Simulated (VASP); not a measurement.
## PbS: single point with r2SCAN

PbS:

```
CELL_PARAMETERS angstrom
0.00000 2.98723 2.98723
2.98723 0.00000 2.98723
2.98723 2.98723 0.00000
ATOMIC_POSITIONS crystal
Pb 0.00000 0.00000 0.00000
S 0.50000 0.50000 0.50000
```

| Quantity | Value |
| --- | --- |
| Program | VASP 6.6.1 |
| Task | single point |
| Functional | r2SCAN |
| Potentials or basis | VASP PAW PBE potentials, release 64 (Pb_d, S) |
| Cutoff | 550 eV |
| k mesh | 4 × 4 × 4 |
| Occupations | gaussian, width 0.01 eV |
| Spin | no spin polarisation |
| Dipole correction | no |
| Further INCAR settings | ALGO = Normal; EDIFF = 1e-06; NBANDS = 17 |

The pressure is 0.1 GPa and the band gap on the k mesh is 0.70 eV, direct.

Levels at points of the mesh, in eV from the valence-band top:
```csv
k point,band 6,band 7,band 8,band 9,band 10,band 11,band 12,band 13,band 14,band 15
"(0.00, 0.00, 0.00)",-13.99,-6.13,-2.20,-2.20,-2.20,5.51,5.51,5.51,7.21,7.21
"(0.50, 0.00, 0.00)",-12.79,-8.96,-1.81,-1.81,0.00,0.70,2.26,2.26,9.16,10.68
"(0.50, 0.50, 0.00)",-12.37,-7.31,-5.17,-3.45,-3.45,4.26,5.95,6.03,6.03,11.71
```

Run time: 34 s on 1 thread of Intel Xeon 6975P-C, on a shared host, peak memory 0.19 GiB.

Caveat: the k points lie up to 0.46 Å⁻¹ apart; the PAW data sets were made with another functional, which shifts forces and pressure a little; spin-orbit coupling is left out, which moves the levels of the heavy elements. A k mesh can miss the band edges.
